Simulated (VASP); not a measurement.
# CmSe (F-43m) in VASP: notebook

CmSe is run at these levels: PBE+U; tasks: single point.

Everything below comes from runs of VASP 6.6.1. Logs are shortened: lines on timing, memory, paths and dates and some standing lists are left out, and cuts for length are marked.

### 1 The cell of the first run

Symmetry: F-43m, No. 216, cubic system. The conventional cell has a = 6.596 Å, b = 6.596 Å, c = 6.596 Å, α = 90.00°, β = 90.00°, γ = 90.00°. Within 3.8 Å of Cm (site symmetry -43m) lie 4 Se at 2.86 Å. Within 3.8 Å of Se (site symmetry -43m) lie 4 Cm at 2.86 Å.

### 2 Single point, PBE+U, collinear spin

File INCAR:

```
ALGO = Normal
EDIFF = 1E-6
ENCUT = 520
GGA = PE
ISIF = 2
ISMEAR = 0
ISPIN = 2
LASPH = T
LCHARG = F
LDAU = T
LDAUJ = 0 0
LDAUL = 3 -1
LDAUPRINT = 1
LDAUTYPE = 2
LDAUU = 4 0
LMAXMIX = 6
LORBIT = 11
LREAL = F
LWAVE = F
MAGMOM = 7 0
NBANDS = 23
NELM = 150
PREC = Accurate
SIGMA = 0.05
```

File KPOINTS:

```
k-points
0
Gamma
  8 8 8
```

File POSCAR:

```
CmSe
1.0
    0.0000000000      3.2978261624      3.2978261624
    3.2978261624      0.0000000000      3.2978261624
    3.2978261624      3.2978261624      0.0000000000
Cm Se
1 1
Direct
    0.0000000000      0.0000000000      0.0000000000
    0.2500000000      0.2500000000      0.2500000000
```

Potentials or basis: VASP PAW PBE potentials, release 64 (Cm, Se).

Launch:

```sh
cat potpaw_PBE.64/Cm/POTCAR potpaw_PBE.64/Se/POTCAR > POTCAR
mpirun -np 1 vasp_std > vasp.out
```

OUTCAR:

```text
EDIFF = 1E-6
   ENCUT = 520
   GGA = PE
   ISIF = 2
   ISMEAR = 0
   ISPIN = 2
   LASPH = T
   LORBIT = 11
   LREAL = F
   NELM = 150
   PREC = Accurate

 ion  position               nearest neighbor table
   1  0.000  0.000  0.000-   2 2.86   2 2.86   2 2.86   2 2.86
   2  0.250  0.250  0.250-   1 2.86   1 2.86   1 2.86   1 2.86

  LATTYP: Found a face centered cubic cell.
 ALAT       =     6.5956523248

  Lattice vectors:

 A1 = (   0.0000000000,   3.2978261624,   3.2978261624)
 A2 = (   3.2978261624,   0.0000000000,   3.2978261624)
 A3 = (   3.2978261624,   3.2978261624,   0.0000000000)

Analysis of symmetry for initial positions (statically):
=====================================================================
 Subroutine PRICEL returns:
 Original cell was already a primitive cell.

 Routine SETGRP: Setting up the symmetry group for a
 face centered cubic supercell.

 Subroutine GETGRP returns: Found 24 space group operations
 (whereof 24 operations were pure point group operations)
 out of a pool of 48 trial point group operations.

The static configuration has the point symmetry T_d .

Analysis of symmetry for dynamics (positions and initial velocities):
=====================================================================
 Subroutine PRICEL returns:
 Original cell was already a primitive cell.

 Routine SETGRP: Setting up the symmetry group for a
 face centered cubic supercell.

 Subroutine GETGRP returns: Found 24 space group operations
 (whereof 24 operations were pure point group operations)
 out of a pool of 48 trial point group operations.

The dynamic configuration has the point symmetry T_d .

Analysis of structural, dynamic, and magnetic symmetry:
=====================================================================
 Subroutine PRICEL returns:
 Original cell was already a primitive cell.

 Routine SETGRP: Setting up the symmetry group for a
 face centered cubic supercell.

 Subroutine GETGRP returns: Found 24 space group operations
 (whereof 24 operations were pure point group operations)
 out of a pool of 48 trial point group operations.

The overall configuration has the point symmetry T_d .

 Subroutine INISYM returns: Found 24 space group operations
 (whereof 24 operations are pure point group operations),
 and found     1 'primitive' translations

----------------------------------------------------------------------------------------

                                     Primitive cell

  volume of cell :      71.7321

  direct lattice vectors                    reciprocal lattice vectors
     0.000000000  3.297826162  3.297826162    -0.151615026  0.151615026  0.151615026
     3.297826162  0.000000000  3.297826162     0.151615026 -0.151615026  0.151615026
     3.297826162  3.297826162  0.000000000     0.151615026  0.151615026 -0.151615026

  length of vectors
     4.663830485  4.663830485  4.663830485     0.262604929  0.262604929  0.262604929
[... 114 lines left out ...]
   LEPSILON=     F    determine dielectric tensor
   LRPA    =     F    only Hartree local field effects (RPA)
 spin polarized calculation
 Gauss-broadening in eV      SIGMA  =   0.05
  energy-cutoff  :      520.00
  volume of cell :       71.73
 maximum number of plane-waves:      1964
   NGX = 17   NGY = 17   NGZ = 17

atom =   1  type =  1  l = 3

 onsite density matrix

spin component  1

  0.9918  0.0000 -0.0000  0.0000 -0.0000 -0.0000 -0.0000
  0.0000  0.9918  0.0000 -0.0000 -0.0000  0.0000  0.0000
 -0.0000  0.0000  0.9918 -0.0000  0.0000 -0.0000  0.0000
  0.0000 -0.0000 -0.0000  0.9918 -0.0000 -0.0000 -0.0000
 -0.0000 -0.0000  0.0000 -0.0000  0.9918  0.0000  0.0000
 -0.0000  0.0000 -0.0000 -0.0000  0.0000  0.9918  0.0000
 -0.0000  0.0000  0.0000 -0.0000  0.0000  0.0000  0.9918

spin component  2

  0.0056 -0.0000  0.0003 -0.0000 -0.0000  0.0000 -0.0000
 -0.0000  0.0193 -0.0000  0.0000  0.0000 -0.0000 -0.0000
  0.0003 -0.0000  0.0055 -0.0000 -0.0000  0.0000 -0.0000
 -0.0000  0.0000 -0.0000  0.0058  0.0000  0.0000  0.0000
 -0.0000  0.0000 -0.0000  0.0000  0.0055 -0.0000 -0.0003
  0.0000 -0.0000  0.0000  0.0000 -0.0000  0.0053 -0.0000
 -0.0000 -0.0000 -0.0000  0.0000 -0.0003 -0.0000  0.0056

 occupancies and eigenvectors

  o =  0.0053  v =  0.0000  0.0000  0.0000  0.0000  0.0000  0.0000  0.0000 -0.0012 -0.0000  0.0015 -0.0000  0.7906  0.0065  0.6124      0.0000  0.0000  0.0000  0.0000  0.0000  0.0000  0.0000  0.0000  0.0000  0.0000  0.0000  0.0000  0.0000  0.0000
  o =  0.0053  v =  0.0000  0.0000  0.0000  0.0000  0.0000  0.0000  0.0000  0.0002 -0.0000 -0.0002  0.0000  0.0051 -1.0000  0.0040      0.0000  0.0000  0.0000  0.0000  0.0000  0.0000  0.0000  0.0000  0.0000  0.0000  0.0000  0.0000  0.0000  0.0000
  o =  0.0053  v =  0.0000  0.0000  0.0000  0.0000  0.0000  0.0000  0.0000  0.6124  0.0000 -0.7906 -0.0000  0.0015  0.0003  0.0012      0.0000  0.0000  0.0000  0.0000  0.0000  0.0000  0.0000  0.0000  0.0000  0.0000  0.0000  0.0000  0.0000  0.0000
  o =  0.0058  v =  0.0000  0.0000  0.0000  0.0000  0.0000  0.0000  0.0000 -0.0017 -0.0000 -0.0014 -1.0000  0.0037 -0.0000 -0.0047      0.0000  0.0000  0.0000  0.0000  0.0000  0.0000  0.0000  0.0000  0.0000  0.0000  0.0000  0.0000  0.0000  0.0000
  o =  0.0058  v =  0.0000  0.0000  0.0000  0.0000  0.0000  0.0000  0.0000  0.0047  0.0000  0.0036 -0.0060 -0.6124  0.0000  0.7905      0.0000  0.0000  0.0000  0.0000  0.0000  0.0000  0.0000  0.0000  0.0000  0.0000  0.0000  0.0000  0.0000  0.0000
  o =  0.0058  v =  0.0000  0.0000  0.0000  0.0000  0.0000  0.0000  0.0000  0.7906 -0.0000  0.6124 -0.0022  0.0036 -0.0000 -0.0047      0.0000  0.0000  0.0000  0.0000  0.0000  0.0000  0.0000  0.0000  0.0000  0.0000  0.0000  0.0000  0.0000  0.0000
  o =  0.0193  v =  0.0000  0.0000  0.0000  0.0000  0.0000  0.0000  0.0000  0.0000 -1.0000 -0.0000 -0.0000 -0.0000  0.0000  0.0000      0.0000  0.0000  0.0000  0.0000  0.0000  0.0000  0.0000  0.0000  0.0000  0.0000  0.0000  0.0000  0.0000  0.0000
  o =  0.9918  v =  0.0000 -0.0000 -0.0000 -0.8754 -0.2960 -0.0000  0.3821  0.0000  0.0000  0.0000  0.0000  0.0000  0.0000  0.0000      0.0000  0.0000  0.0000  0.0000  0.0000  0.0000  0.0000  0.0000  0.0000  0.0000  0.0000  0.0000  0.0000  0.0000
  o =  0.9918  v =  0.7906 -0.0000  0.6124 -0.0014  0.0015  0.0000 -0.0020  0.0000  0.0000  0.0000  0.0000  0.0000  0.0000  0.0000      0.0000  0.0000  0.0000  0.0000  0.0000  0.0000  0.0000  0.0000  0.0000  0.0000  0.0000  0.0000  0.0000  0.0000
  o =  0.9918  v = -0.0022  0.0000 -0.0017 -0.4833  0.5361 -0.0000 -0.6921  0.0000  0.0000  0.0000  0.0000  0.0000  0.0000  0.0000      0.0000  0.0000  0.0000  0.0000  0.0000  0.0000  0.0000  0.0000  0.0000  0.0000  0.0000  0.0000  0.0000  0.0000
  o =  0.9918  v = -0.6124 -0.0000  0.7906 -0.0000 -0.0012  0.0003 -0.0010  0.0000  0.0000  0.0000  0.0000  0.0000  0.0000  0.0000      0.0000  0.0000  0.0000  0.0000  0.0000  0.0000  0.0000  0.0000  0.0000  0.0000  0.0000  0.0000  0.0000  0.0000
  o =  0.9918  v =  0.0010 -0.0000 -0.0013 -0.0000 -0.7745  0.2009 -0.5999  0.0000  0.0000  0.0000  0.0000  0.0000  0.0000  0.0000      0.0000  0.0000  0.0000  0.0000  0.0000  0.0000  0.0000  0.0000  0.0000  0.0000  0.0000  0.0000  0.0000  0.0000
  o =  0.9918  v =  0.0000  0.0000  0.0000  0.0000 -0.1588 -0.9796 -0.1230  0.0000  0.0000  0.0000  0.0000  0.0000  0.0000  0.0000      0.0000  0.0000  0.0000  0.0000  0.0000  0.0000  0.0000  0.0000  0.0000  0.0000  0.0000  0.0000  0.0000  0.0000
  o =  0.9918  v = -0.0000  1.0000  0.0000 -0.0000 -0.0000  0.0000 -0.0000  0.0000  0.0000  0.0000  0.0000  0.0000  0.0000  0.0000      0.0000  0.0000  0.0000  0.0000  0.0000  0.0000  0.0000  0.0000  0.0000  0.0000  0.0000  0.0000  0.0000  0.0000

 number of electron      24.0000001 magnetization       7.8805554

 Free energy of the ion-electron system (eV)
  ---------------------------------------------------
  ext. energy  EPLUGINS =         0.00000000
  ---------------------------------------------------
  free energy    TOTEN  =       -23.08619023 eV

  energy without entropy =      -23.08318268  energy(sigma->0) =      -23.08468645

 E-fermi :   6.0156     XC(G=0):  -8.7645

 val. band max:        6.0135016009   @ k =  -0.2500   0.1250   0.0000
 cond. band min:       6.0313432574   @ k =  -0.2500   0.2500   0.0000
 fundamental gap:      0.0178416565
 Fermi energy:         6.0155788097

 spin component 1

 k-point     1 :       0.0000    0.0000    0.0000
  band No.  band energies     occupation
      1     -47.8305      1.00000
      2     -17.5988      1.00000
      3     -17.5988      1.00000
      4     -17.5988      1.00000
      5      -8.6087      1.00000
      6      -0.6573      1.00000
[... 1241 lines left out ...]
     22      12.4258      0.00000
     23      14.0177      0.00000

 [... further k-points ...]

------------------------ aborting loop because EDIFF is reached ----------------------------------------

  FORCE on cell =-STRESS in cart. coord.  units (eV):
  Direction    XX          YY          ZZ          XY          YZ          ZX
  --------------------------------------------------------------------------------------
  -------------------------------------------------------------------------------------
  Total        0.1305577      0.1305577      0.1305577      0.0000000      0.0000000      0.0000000
  in kB        2.9160830      2.9160830      2.9160830      0.0000000      0.0000000      0.0000000
  external PRESSURE =       2.9160830 kB  Pullay stress =       0.0000000 kB

 VOLUME and BASIS-vectors are now :
 -----------------------------------------------------------------------------
  energy-cutoff  :      520.00
  volume of cell :       71.73
      direct lattice vectors                 reciprocal lattice vectors
     0.000000000  3.297826162  3.297826162    -0.151615026  0.151615026  0.151615026
     3.297826162  0.000000000  3.297826162     0.151615026 -0.151615026  0.151615026
     3.297826162  3.297826162  0.000000000     0.151615026  0.151615026 -0.151615026

 POSITION                                       TOTAL-FORCE (eV/Angst)
 -----------------------------------------------------------------------------------
      0.00000      0.00000      0.00000        -0.000000      0.000000      0.000000
      1.64891      1.64891      1.64891         0.000000     -0.000000     -0.000000
 -----------------------------------------------------------------------------------
    total drift:                                0.000000      0.000000      0.000000

  FREE ENERGIE OF THE ION-ELECTRON SYSTEM (eV)
  ---------------------------------------------------
  free  energy   TOTEN  =       -23.0861902259 eV

  energy  without entropy=      -23.0831826823  energy(sigma->0) =      -23.08468645

 total charge

# of ion       s       p       d       f       tot
--------------------------------------------------
    1        2.163   6.227   0.741   6.978  16.108
    2        1.445   2.457   0.028   0.000   3.930
--------------------------------------------------
tot          3.607   8.684   0.769   6.978  20.038

 magnetization (x)

# of ion       s       p       d       f       tot
--------------------------------------------------
    1        0.038  -0.089   0.357   6.876   7.183
    2       -0.004  -0.082   0.022   0.000  -0.064
--------------------------------------------------
tot          0.034  -0.171   0.379   6.876   7.119
```

Run time: 98 s. Hardware: 1 thread of AMD EPYC 9R45 (Zen 5), shared host; peak memory 0.27 GiB.

What came out:

```yaml
Free_energy: -23.0862 eV
Pressure: 0.3 GPa
Net_moment: 7.88 μB per cell
Site_moments: Cm +7.18; Se -0.06 μB
Valence_electrons_inside_the_program's_atomic_spheres: Cm 16.11; Se 3.93
```

Eigenvalues of the final occupation matrices:
```csv
site,spin,trace,eigenvalues
site 1 f,1,6.94,0.99 0.99 0.99 0.99 0.99 0.99 0.99
site 1 f,2,0.05,0.01 0.01 0.01 0.01 0.01 0.01 0.02
```

Caveat: the magnetic or orbital state may not be the lowest; spin-orbit coupling is left out, which moves the levels of the heavy elements.

### 3 Single point, PBE+U, collinear spin

File INCAR:

```
SYSTEM = CmSe
PREC     = Accurate       ! precision mode
ENCUT    = 520            ! plane-wave cutoff, eV
EDIFF    = 1E-6           ! SCF threshold, eV
ISMEAR   = 0              ! smearing method
SIGMA    = 0.05           ! smearing width, eV
LREAL    = .False.        ! projectors in reciprocal space
LASPH    = .True.         ! aspherical terms in the spheres
NELM     = 150            ! most SCF steps
ALGO     = Normal         ! electronic algorithm
ISIF     = 2              ! what is computed and relaxed
LWAVE    = .False.        ! write WAVECAR
LCHARG   = .False.        ! write CHGCAR
ISPIN    = 2              ! spin polarisation
MAGMOM   = 7.66 0         ! initial moments
LORBIT   = 11             ! projections on sites
LMAXMIX  = 6              ! l up to which the mixer works
LDAU     = .True.         ! DFT+U
LDAUTYPE = 2            
LDAUL    = 3 -1           ! shell
LDAUU    = 4 0            ! U, eV
LDAUJ    = 0 0          
LDAUPRINT= 1            
GGA      = PE             ! functional
NBANDS   = 23             ! bands
```

File KPOINTS:

```
regular mesh
0
Gamma
  8 8 8
  0 0 0
```

POSCAR is that of step 2.

Potentials or basis: VASP PAW PBE potentials, release 64 (Cm, Se).

Launch:

```sh
cat potpaw_PBE.64/Cm/POTCAR potpaw_PBE.64/Se/POTCAR > POTCAR
mpirun -np 1 vasp_std > vasp.out
```

Wall time 93 s (1 thread of AMD EPYC 9R45 (Zen 5), shared host); peak memory 0.27 GiB.

It converged, with:

* Free energy: -23.0862 eV
* Pressure: 0.3 GPa
* Net moment: 7.88 μB per cell
* Site moments: Cm +7.18; Se -0.06 μB
* Valence electrons inside the program's atomic spheres: Cm 16.11; Se 3.93

Levels at points of the mesh, in eV from the Fermi level:
Spin up:
| k point | band 12 | band 13 | band 14 | band 15 | band 16 | band 17 | band 18 | band 19 | band 20 | band 21 |
| --- | --- | --- | --- | --- | --- | --- | --- | --- | --- | --- |
| (0.00, 0.00, 0.00) | -6.49 | -4.65 | -4.65 | -4.65 | -1.77 | 0.45 | 0.45 | 3.67 | 3.67 | 3.67 |
| (0.50, 0.00, 0.00) | -6.49 | -5.30 | -4.35 | -4.35 | 0.20 | 0.83 | 0.83 | 1.14 | 2.24 | 2.24 |
| (0.50, 0.50, 0.00) | -6.48 | -5.58 | -3.84 | -3.84 | -1.37 | -0.01 | 1.64 | 1.73 | 1.73 | 4.85 |
Spin down:
```
           k point  band 6  band 7  band 8  band 9  band 10  band 11
(0.00, 0.00, 0.00)   -4.52   -4.52   -4.52   -0.99     1.31     1.31
(0.50, 0.00, 0.00)   -5.02   -4.24   -4.24    0.77     0.88     1.13
(0.50, 0.50, 0.00)   -5.54   -3.80   -3.80    0.07     0.66     1.20
```

Eigenvalues of the final occupation matrices:
```csv
site,spin,trace,eigenvalues
site 1 f,1,6.94,0.99 0.99 0.99 0.99 0.99 0.99 0.99
site 1 f,2,0.05,0.01 0.01 0.01 0.01 0.01 0.01 0.02
```

Caveat: the magnetic or orbital state may not be the lowest; spin-orbit coupling is left out, which moves the levels of the heavy elements.

[end of part 1 of 2]
